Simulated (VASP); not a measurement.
# Sm3Hf (Pm-3m) in VASP: single point with PBE

Aim: the single point of Sm3Hf with PBE.

Everything below comes from runs of VASP 6.6.1. Logs are shortened: lines on timing, memory, paths and dates and some standing lists are left out, and cuts for length are marked.

**1. The cell of the first run**

It takes space group Pm-3m (No. 221, cubic). Conventional cell: a = 4.910 Å, b = 4.910 Å, c = 4.910 Å, α = 90.00°, β = 90.00°, γ = 90.00°. Within 4.6 Å of Hf (site symmetry m-3m) lie 12 Sm at 3.47 Å. Within 4.6 Å of Sm (site symmetry 4/mmm) lie 4 Hf at 3.47 Å and 8 Sm at 3.47 Å.

**2. Single point, PBE, collinear spin, ferromagnetic start**

INCAR

```
SYSTEM = Sm3Hf
PREC = Accurate ; ENCUT = 690
EDIFF = 1E-6 ; ISMEAR = -1
SIGMA = 0.05 ; LREAL = .False.
LASPH = .True. ; NELM = 300
ALGO = All ; ISIF = 2
LWAVE = .False. ; LCHARG = .False.
ISPIN = 2 ; MAGMOM = 0 5 5 5
LORBIT = 11 ; LMAXMIX = 6
GGA = PE ; NBANDS = 41
GGA_COMPAT = .False. ; ISEARCH = 1
KPAR = 4
```

KPOINTS

```
regular mesh
0
Gamma
  6 6 6
  0 0 0
```

POSCAR

```
Sm3Hf
1.0
    4.9101880473      0.0000000000      0.0000000000
    0.0000000000      4.9101880473      0.0000000000
    0.0000000000      0.0000000000      4.9101880473
Hf Sm
1 3
Direct
    0.0000000000      0.0000000000      0.0000000000
    0.5000000000      0.5000000000      0.0000000000
    0.0000000000      0.5000000000      0.5000000000
    0.5000000000      0.0000000000      0.5000000000
```

Potentials or basis: VASP PAW PBE potentials, release 64 (Hf_pv, Sm).

The run is started by

```bash
cat potpaw_PBE.64/Hf_pv/POTCAR potpaw_PBE.64/Sm/POTCAR > POTCAR
mpirun -np 4 vasp_std > vasp.out
```

OUTCAR:

```text
SYSTEM = Sm3Hf
   PREC = Accurate
   ENCUT = 690
   EDIFF = 1E-6
   ISMEAR = -1
   LREAL = .False.
   LASPH = .True.
   NELM = 300
   ISIF = 2
   ISPIN = 2
   LORBIT = 11
   GGA = PE

 ion  position               nearest neighbor table
   1  0.000  0.000  0.000-   2 3.47   3 3.47   4 3.47   3 3.47   4 3.47   2 3.47   3 3.47   3 3.47
                             2 3.47   4 3.47   4 3.47   2 3.47
   2  0.500  0.500  0.000-   1 3.47   3 3.47   4 3.47   3 3.47   4 3.47   1 3.47   4 3.47   4 3.47
                             1 3.47   3 3.47   3 3.47   1 3.47
   3  0.000  0.500  0.500-   1 3.47   2 3.47   4 3.47   1 3.47   2 3.47   1 3.47   4 3.47   1 3.47
                             2 3.47   4 3.47   2 3.47   4 3.47
   4  0.500  0.000  0.500-   1 3.47   2 3.47   3 3.47   1 3.47   2 3.47   2 3.47   3 3.47   2 3.47
                             1 3.47   3 3.47   1 3.47   3 3.47

  LATTYP: Found a simple cubic cell.
 ALAT       =     4.9101880473

  Lattice vectors:

 A1 = (   4.9101880473,   0.0000000000,   0.0000000000)
 A2 = (   0.0000000000,   4.9101880473,   0.0000000000)
 A3 = (   0.0000000000,   0.0000000000,   4.9101880473)

Analysis of symmetry for initial positions (statically):
=====================================================================
 Subroutine PRICEL returns:
 Original cell was already a primitive cell.

 Routine SETGRP: Setting up the symmetry group for a
 simple cubic supercell.

 Subroutine GETGRP returns: Found 48 space group operations
 (whereof 48 operations were pure point group operations)
 out of a pool of 48 trial point group operations.

The static configuration has the point symmetry O_h .

Analysis of symmetry for dynamics (positions and initial velocities):
=====================================================================
 Subroutine PRICEL returns:
 Original cell was already a primitive cell.

 Routine SETGRP: Setting up the symmetry group for a
 simple cubic supercell.

 Subroutine GETGRP returns: Found 48 space group operations
 (whereof 48 operations were pure point group operations)
 out of a pool of 48 trial point group operations.

The dynamic configuration has the point symmetry O_h .

Analysis of structural, dynamic, and magnetic symmetry:
=====================================================================
 Subroutine PRICEL returns:
 Original cell was already a primitive cell.

 Routine SETGRP: Setting up the symmetry group for a
 simple cubic supercell.

 Subroutine GETGRP returns: Found 48 space group operations
 (whereof 48 operations were pure point group operations)
 out of a pool of 48 trial point group operations.

The overall configuration has the point symmetry O_h .

 Subroutine INISYM returns: Found 48 space group operations
 (whereof 48 operations are pure point group operations),
 and found     1 'primitive' translations

----------------------------------------------------------------------------------------

                                     Primitive cell

  volume of cell :     118.3844

  direct lattice vectors                    reciprocal lattice vectors
     4.910188047  0.000000000  0.000000000     0.203658188  0.000000000  0.000000000
     0.000000000  4.910188047  0.000000000     0.000000000  0.203658188  0.000000000
     0.000000000  0.000000000  4.910188047     0.000000000  0.000000000  0.203658188

  length of vectors
     4.910188047  4.910188047  4.910188047     0.203658188  0.203658188  0.203658188

  position of ions in fractional coordinates (direct lattice)
     0.000000000  0.000000000  0.000000000
     0.500000000  0.500000000  0.000000000
     0.000000000  0.500000000  0.500000000
     0.500000000  0.000000000  0.500000000

  ion indices of the primitive-cell ions
   primitive index   ion index
                 1           1
                 2           2
                 3           3
                 4           4

----------------------------------------------------------------------------------------

 KPOINTS: regular mesh

Automatic generation of k-mesh.
 Grid dimensions read from file:
 generate k-points for:    6    6    6

 Generating k-lattice:

  Cartesian coordinates                     Fractional coordinates (reciprocal lattice)
     0.033943031  0.000000000  0.000000000     0.166666667  0.000000000  0.000000000
     0.000000000  0.033943031  0.000000000     0.000000000  0.166666667  0.000000000
     0.000000000  0.000000000  0.033943031     0.000000000  0.000000000  0.166666667

  Length of vectors
     0.033943031  0.033943031  0.033943031

  Shift w.r.t. Gamma in fractional coordinates (k-lattice)
     0.000000000  0.000000000  0.000000000

 Subroutine IBZKPT returns following result:
 ===========================================

 Found     20 irreducible k-points:

 Following reciprocal coordinates:
            Coordinates               Weight
  0.000000  0.000000  0.000000      1.000000
  0.166667  0.000000  0.000000      6.000000
  0.333333  0.000000  0.000000      6.000000
  0.500000  0.000000  0.000000      3.000000
  0.166667  0.166667  0.000000     12.000000
  0.333333  0.166667  0.000000     24.000000
[... 12 lines left out ...]
  0.500000  0.500000  0.333333      6.000000
  0.500000  0.500000  0.500000      1.000000
   k-points           NKPTS =     20   k-points in BZ     NKDIM =     20   number of bands    NBANDS=     41
   number of dos      NEDOS =    301   number of ions     NIONS =      4
   total plane-waves  NPLWV =  74088
   dimension x,y,z NGX =    42 NGY =   42 NGZ =   42
   dimension x,y,z NGXF=    84 NGYF=   84 NGZF=   84
   ions per type =               1   3
   NGX,Y,Z   is equivalent  to a cutoff of  14.22, 14.22, 14.22 a.u.
   NGXF,Y,Z  is equivalent  to a cutoff of  28.44, 28.44, 28.44 a.u.
 SYSTEM =  Sm3Hf
   PREC   = accura    normal or accurate (medium, high low for compatibility)
   ISTART =      0    job   : 0-new  1-cont  2-samecut
   ICHARG =      2    charge: 1-file 2-atom 10-const
   ISPIN  =      2    spin polarized calculation?
   LNONCOLLINEAR =      F non collinear calculations
   LSORBIT =      F    spin-orbit coupling
   LASPH  =      T    aspherical Exc in radial PAW
   ENCUT  =  690.0 eV  50.71 Ry    7.12 a.u.  10.52 10.52 10.52*2*pi/ulx,y,z
   NELM   =    300;   NELMIN=  2; NELMDL= -5     # of ELM steps
   EDIFF  = 0.1E-05   stopping-criterion for ELM
   LREAL  =      F    real-space projection
   EDIFFG = 0.1E-04   stopping-criterion for IOM
   NSW    =      0    number of steps for IOM
   IBRION =     -1    ionic relax: 0-MD 1-quasi-New 2-CG
   NFREE  =      0    steps in history (QN), initial steepest desc. (CG)
   ISIF   =      2    stress and relaxation
   ISYM   =      2    0-nonsym 1-usesym 2-fastsym
   POTIM  = 0.5000    time-step for ionic-motion
   TEBEG  =    0.0;   TEEND  =   0.0 temperature during run
   PSTRESS=    0.0 pullay stress
   NELECT =      58.0000    total number of electrons
   NUPDOWN=      -1.0000    fix difference up-down
   EMIN   =  10.00;   EMAX   =-10.00  energy-range for DOS
   EFERMI =   0.00;   METHOD = LEGACY
   ISMEAR =    -1;   SIGMA  =   0.05  broadening in eV -4-tet -1-fermi 0-gaus
   EFERMI_NEDOS =   21; number of points for ismear=-14 and -15
   IALGO  =     58    algorithm
   IMIX   =      4    mixing-type and parameters
     AMIX     =   0.40;   BMIX     =  1.00
     AMIX_MAG =   1.60;   BMIX_MAG =  1.00
  volume/ion in A,a.u.               =      29.60       199.72
  Fermi-wavevector in a.u.,A,eV,Ry     =   1.290583  2.438849 22.661935  1.665605
  Thomas-Fermi vector in A             =   2.422406
   LORBIT       =     11    0 simple, 1 ext, 2 COOP (PROOUT), +10 PAW based schemes
   GGA     = PE    functional components
   LHFCALC =     F    Hartree Fock is set to
   AEXX    =    0.0000 exact exchange contribution
   IVDW    =     0    specifies the selected vdW correction
   LEPSILON=     F    determine dielectric tensor
   LRPA    =     F    only Hartree local field effects (RPA)
 spin polarized calculation
  energy-cutoff  :      690.00
  volume of cell :      118.38
 maximum number of plane-waves:      4945
   NGX = 21   NGY = 21   NGZ = 21

 number of electron      57.9999997 magnetization      19.1167693

 Free energy of the ion-electron system (eV)
  ---------------------------------------------------
  ext. energy  EPLUGINS =         0.00000000
  ---------------------------------------------------
  free energy    TOTEN  =       -37.00522327 eV

  energy without entropy =      -36.86484236  energy(sigma->0) =      -36.93503281

 E-fermi :   3.5484     XC(G=0): -10.3272

 val. band max:        3.5527533220   @ k =   0.5000   0.5000   0.1667
 cond. band min:       3.5534183747   @ k =   0.1667   0.1667   0.0000
 fundamental gap:      0.0006650527
 Fermi energy:         3.5484154327

 spin component 1

 k-point     1 :       0.0000    0.0000    0.0000
  band No.  band energies     occupation
      1     -36.3332      1.00000
      2     -36.1614      1.00000
      3     -36.1614      1.00000
      4     -27.6617      1.00000
      5     -27.6617      1.00000
      6     -27.6617      1.00000
[... 869 lines left out ...]
     40       3.5916      0.31679
     41       4.5225      0.00000
 Fermi energy:         3.5484154327

 spin component 2

 k-point     1 :       0.0000    0.0000    0.0000
  band No.  band energies     occupation
      1     -33.7200      1.00000
      2     -33.5170      1.00000
      3     -33.5170      1.00000
      4     -27.5414      1.00000
      5     -27.5414      1.00000
      6     -27.5414      1.00000
[... 869 lines left out ...]
     40       7.2765      0.00000
     41       7.2777      0.00000

------------------------ aborting loop because EDIFF is reached ----------------------------------------

  FORCE on cell =-STRESS in cart. coord.  units (eV):
  Direction    XX          YY          ZZ          XY          YZ          ZX
  --------------------------------------------------------------------------------------
  -------------------------------------------------------------------------------------
  Total        1.0424189      1.0424189      1.0424189     -0.0000000      0.0000000      0.0000000
  in kB       14.1077739     14.1077739     14.1077739     -0.0000000      0.0000000      0.0000000
  external PRESSURE =      14.1077739 kB  Pullay stress =       0.0000000 kB

 VOLUME and BASIS-vectors are now :
 -----------------------------------------------------------------------------
  energy-cutoff  :      690.00
  volume of cell :      118.38
      direct lattice vectors                 reciprocal lattice vectors
     4.910188047  0.000000000  0.000000000     0.203658188  0.000000000  0.000000000
     0.000000000  4.910188047  0.000000000     0.000000000  0.203658188  0.000000000
     0.000000000  0.000000000  4.910188047     0.000000000  0.000000000  0.203658188

 POSITION                                       TOTAL-FORCE (eV/Angst)
 -----------------------------------------------------------------------------------
      0.00000      0.00000      0.00000         0.000000      0.000000      0.000000
      2.45509      2.45509      0.00000         0.000000      0.000000      0.000000
      0.00000      2.45509      2.45509         0.000000      0.000000      0.000000
      2.45509      0.00000      2.45509         0.000000      0.000000      0.000000
 -----------------------------------------------------------------------------------
    total drift:                                0.000000     -0.000000     -0.000000

  FREE ENERGIE OF THE ION-ELECTRON SYSTEM (eV)
  ---------------------------------------------------
  free  energy   TOTEN  =       -37.0052232705 eV

  energy  without entropy=      -36.8648457569  energy(sigma->0) =      -36.93503451

 total charge

# of ion       s       p       d       f       tot
--------------------------------------------------
    1        0.433   6.200   1.417   0.000   8.050
    2        2.083   5.601   0.539   5.454  13.677
    3        2.083   5.601   0.539   5.454  13.677
    4        2.083   5.601   0.539   5.454  13.677
--------------------------------------------------
tot          6.682  23.004   3.034  16.362  49.082

 magnetization (x)

# of ion       s       p       d       f       tot
--------------------------------------------------
    1       -0.010   0.096   0.199   0.000   0.285
    2       -0.005  -0.058   0.199   5.436   5.572
    3       -0.005  -0.058   0.199   5.436   5.572
    4       -0.005  -0.058   0.199   5.436   5.572
--------------------------------------------------
tot         -0.026  -0.079   0.797  16.307  17.000
```

It took 11 min on 4 MPI ranks of Intel Xeon 6975P-C (Granite Rapids), shared host; peak memory 0.71 GiB.

What came out:

* Free energy: -37.0052 eV
* Pressure: 1.4 GPa
* Net moment: 19.12 μB per cell
* Site moments: Hf +0.28; Sm +5.57 μB
* Valence electrons inside the program's atomic spheres: Hf 8.05; Sm 13.68

Levels at points of the mesh, in eV from the Fermi level:
Spin up:
```
           k point  band 34  band 35  band 36  band 37  band 38  band 39  band 40  band 41
(0.00, 0.00, 0.00)    -0.29    -0.29    -0.17    -0.17    -0.17    -0.01    -0.01    -0.01
(0.50, 0.00, 0.00)    -0.30    -0.30    -0.23    -0.15    -0.15     0.09     0.12     0.35
(0.50, 0.50, 0.00)    -0.33    -0.33    -0.31    -0.18     0.00     0.00     0.04     0.44
(0.50, 0.50, 0.50)    -0.16    -0.08    -0.08    -0.08     0.04     0.04     0.04     0.97
```
Spin down:
| k point | band 17 | band 18 | band 19 | band 20 | band 21 | band 22 |
| --- | --- | --- | --- | --- | --- | --- |
| (0.00, 0.00, 0.00) | -1.63 | -1.63 | -1.62 | -0.69 | -0.69 | -0.69 |
| (0.50, 0.00, 0.00) | -1.72 | -0.48 | -0.19 | 0.00 | 0.86 | 0.86 |
| (0.50, 0.50, 0.00) | -0.35 | -0.35 | -0.21 | 0.41 | 0.60 | 0.75 |
| (0.50, 0.50, 0.50) | -1.26 | -1.26 | -1.26 | 1.32 | 1.32 | 1.93 |

Caveat: the magnetic or orbital state may not be the lowest; the bands computed are all filled at some k points, so no gap is given; spin-orbit coupling is left out, which moves the levels of the heavy elements; semilocal functionals describe open f shells poorly, which spoils levels, moments and volumes. The state reached can hang on the start; a lower one may exist.
